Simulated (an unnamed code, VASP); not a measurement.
**CdTe: VASP beside the unnamed code**

```
CELL_PARAMETERS angstrom
0.01620 3.24860 3.24860
3.24860 0.01620 3.24860
3.24860 3.24860 0.01620
ATOMIC_POSITIONS crystal
Cd 0.00054 0.00054 0.00054
Te 0.24946 0.24946 0.24946
```

Alike in both runs: functional PBE; k mesh 8 × 8 × 8; occupations gaussian, width 0.01 eV; no spin polarisation.

The unnamed code relaxed the structure, and its values are those at the end. VASP's run is a single point on that final structure, the one shown.

|  | VASP | unnamed code |
| --- | --- | --- |
| version | VASP 6.6.1 | unnamed code |
| potentials or method | VASP PAW PBE potentials, release 64 (Cd, Te) | scalar-relativistic, plane waves, PAW |
| plane-wave cutoff (eV) | 520 | 420 |
| valence electrons in the cell | 18 | 36 |

|  | VASP | unnamed code | unnamed code less VASP |
| --- | --- | --- | --- |
| pressure (GPa) | 2.7 | 2.6 | -0.14 |

VASP's potentials hold 18 valence electrons a cell and the unnamed code's 36, so a difference there can come from the potentials and not from the codes. The unnamed code's warnings: stress scf threshold loose.

Spin-orbit coupling is off throughout.

Cost of the runs:

- unnamed code: 2.5 s of wall time on 8 threads of an Intel Xeon 6975P-C (Granite Rapids), started by `dft run input.yaml --threads 8 --pin off --max-ram 12288MiB --backend cpu --events-out ev --progress --plain --runs-dir out`.

Each run was timed once on a host shared with other jobs, which can slow it. The unnamed code's time covers its whole relaxation, of 4 steps. The unnamed code was a development build. These times show the scale of the cost.
